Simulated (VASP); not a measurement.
Input of a VASP 6.6.1 run:

Contents of POSCAR:

```
MgO2
1.0
    1.6849990668      0.9728346648      3.5813283468
   -1.6849990668      0.9728346648      3.5813283468
    0.0000000000     -1.9456693296      3.5813283468
Mg O
1 2
Direct
    0.0000000000      0.0000000000      0.0000000000
    0.4287860000      0.4287860000      0.4287860000
    0.5712140000      0.5712140000      0.5712140000
```

File INCAR.step1:

```
PREC = Accurate
ENCUT = 920
ISMEAR = 0
SIGMA = 0.05
LREAL = False
LASPH = True
NELM = 120
NBANDS = 18
GGA = PE
ALGO = Normal
EDIFF = 1E-5
LWAVE = True
LCHARG = False
GGA_COMPAT = False
```

The input INCAR.step2:

```
PREC = Accurate
ENCUT = 920
EDIFF = 1E-6
ISMEAR = 0
SIGMA = 0.05
LREAL = False
LASPH = True
NELM = 120
ALGO = Normal
ISIF = 2
LWAVE = False
LCHARG = False
METAGGA = R2SCAN
LMIXTAU = True
NBANDS = 18
ISTART = 1
GGA_COMPAT = False
```

KPOINTS

```
regular mesh
0
Gamma
  12 12 12
```

Potentials or basis: VASP PAW PBE potentials, release 64 (Mg_sv, O).

Run with:

```console
$ cat potpaw_PBE.64/Mg_sv/POTCAR potpaw_PBE.64/O/POTCAR > POTCAR
$ cp INCAR.step1 INCAR
$ mpirun -np 1 vasp_std > vasp.out
$ cp INCAR.step2 INCAR
$ mpirun -np 1 vasp_std > vasp.out
```

Predict the pressure.

-15.5 GPa.

What does it give for the band gap on the k mesh?

2.55 eV.

Estimate the largest force.

0.166 eV/Å.

Forces in eV/Å, atoms in the order of the input:
```
Mg   0.000  0.000  0.000
O    0.000  0.000  0.166
O    0.000  0.000 -0.166
```

Caveat: the cell differs from its parent crystal (strain +0.050 along x and y, +0.025 along z); the cell stands under tension; the PAW data sets were made with another functional, which shifts forces and pressure a little. A k mesh can miss the band edges.

Cost: the r2SCAN single point behind this (3 atoms in its input) needed 9 min of wall time on one MPI rank of Intel Xeon 6975P-C (Granite Rapids). The host was shared with other jobs, which can slow a run.
